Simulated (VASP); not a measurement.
A run of VASP 6.6.1:

POSCAR

```
C
1.0
    0.0000000000      1.8157266254      1.7726397714
    1.8157266254      0.0000000000      1.7726397714
    1.8157266254      1.8157266254      0.0000000000
C
2
Direct
    0.0000000000      0.0000000000      0.0000000000
    0.2500000000      0.2500000000      0.2500000000
```

Contents of INCAR.step1:

```
PREC = Accurate ; ENCUT = 520
EDIFF = 1E-5 ; ISMEAR = 0
SIGMA = 0.01 ; LREAL = F
LASPH = T ; NELM = 60
ALGO = Normal ; ISIF = 2
LWAVE = T ; LCHARG = F
GGA = PE ; NBANDS = 11
```

File INCAR.step2:

```
PREC = Accurate ; ENCUT = 520
EDIFF = 1E-7 ; ISMEAR = 0
SIGMA = 0.01 ; LREAL = F
LASPH = T ; NELM = 60
ALGO = Normal ; ISIF = 2
LWAVE = F ; LCHARG = F
GGA = PE ; LHFCALC = T
HFSCREEN = 0.2079 ; PRECFOCK = Normal
ISTART = 1 ; NBANDS = 11
```

Contents of KPOINTS:

```
Automatic mesh
0
Gamma
  8 8 8
```

Potentials or basis: VASP PAW PBE potentials, release 64 (C).

Command:

```sh
$ cat potpaw_PBE.64/C/POTCAR > POTCAR
$ cp INCAR.step1 INCAR
$ mpirun -np 1 vasp_std > vasp.out
$ cp INCAR.step2 INCAR
$ mpirun -np 1 vasp_std > vasp.out
```

Hardware: 1 thread of AMD EPYC 9R45 96-Core Processor (Zen 5), on a shared host.

Q: Estimate the wall time of this run.

A: It took 16 min on 1 thread of AMD EPYC 9R45 96-Core Processor (Zen 5), with other jobs on the host, peak memory 0.19 GiB. Counts: k points 59.
